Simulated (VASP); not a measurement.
Input of a VASP 6.6.1 run:

File INCAR:

```
ALGO = Normal
EDIFF = 1E-6
ENCUT = 520
GGA = PE
ISIF = 2
ISMEAR = 0
IVDW = 12
LASPH = T
LCHARG = F
LREAL = F
LWAVE = F
NBANDS = 12
NELM = 100
PREC = Accurate
SIGMA = 0.15
```

Contents of KPOINTS:

```
k-points
0
Gamma
  18 18 10
```

File POSCAR:

```
Sb
1.0
    3.3690001795      0.0000000000      0.0000000000
   -1.6845000898      2.9176397408      0.0000000000
    0.0000000000      0.0000000000      5.1701000000
Sb
2
Direct
    0.3333333333      0.6666666667      0.2500000000
    0.6666666667      0.3333333333      0.7500000000
```

Potentials or basis: VASP PAW PBE potentials, release 64 (Sb).

Command:

```console
$ cat potpaw_PBE.64/Sb/POTCAR > POTCAR
$ mpirun -np 1 vasp_std > vasp.out
```

(1) Estimate the dispersion energy per atom.

(2) Predict the pressure.

(3) Estimate the band gap on the k mesh.

Answers

(1) -0.556 eV.

(2) 1.8 GPa.

(3) zero (bands 5 and 6 overlap by 7.55 eV).

Caveat: the cell differs from its parent crystal (strain +0.000 along x and y, -0.030 along z); spin-orbit coupling is left out, which moves the levels of the heavy elements.

Cost: the PBE+D3(BJ) single point behind this (2 atoms in its input) took 1.7 min of wall time on one MPI rank of AMD EPYC 7R13 (Zen 3). The host was shared with other jobs.
